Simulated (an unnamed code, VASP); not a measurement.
## Two plane-wave programs on CsI

```
Cs I
1.0
     0.00000    3.90508    3.90508
     3.90508    0.00000    3.90508
     3.90508    3.90508    0.00000
Cs I
1 1
Cartesian
  0.0000 0.0000 0.0000
  3.9051 3.9051 3.9051
```

Alike in both runs: task single point; functional PBE; k mesh 6 × 6 × 6; occupations gaussian, width 0.02 eV; no spin polarisation.

|  | VASP | unnamed code |
| --- | --- | --- |
| version | VASP 6.6.1 | unnamed code |
| potentials or method | VASP PAW PBE potentials, release 64 (Cs_sv, I), cutoff 500 eV | scalar-relativistic, plane waves, PAW |
| valence electrons in the cell | 16 | 26 |

```csv
,VASP,unnamed code,unnamed code less VASP
gap on the k mesh at the Fermi level (eV),3.90,3.91,+0.010
least direct gap on the mesh (eV),3.90,3.91,+0.010
pressure (GPa),0.2,0.1,-0.02
```

VASP's potentials hold 16 valence electrons a cell and the unnamed code's 26, so a difference there can come from the potentials and not from the codes.

Neither program's run includes spin-orbit coupling.

Run times:

- unnamed code: 3.2 s of wall time on 1 thread (processor not recorded), started by `dft run input.yaml --threads 1 --pin off --max-ram 2560MiB --backend cpu --events-out ev --progress --plain --runs-dir out`.

Each time is that of a single run on a shared host, so it is rough. A run may also have computed things that aren't shown. The unnamed code was a development build.
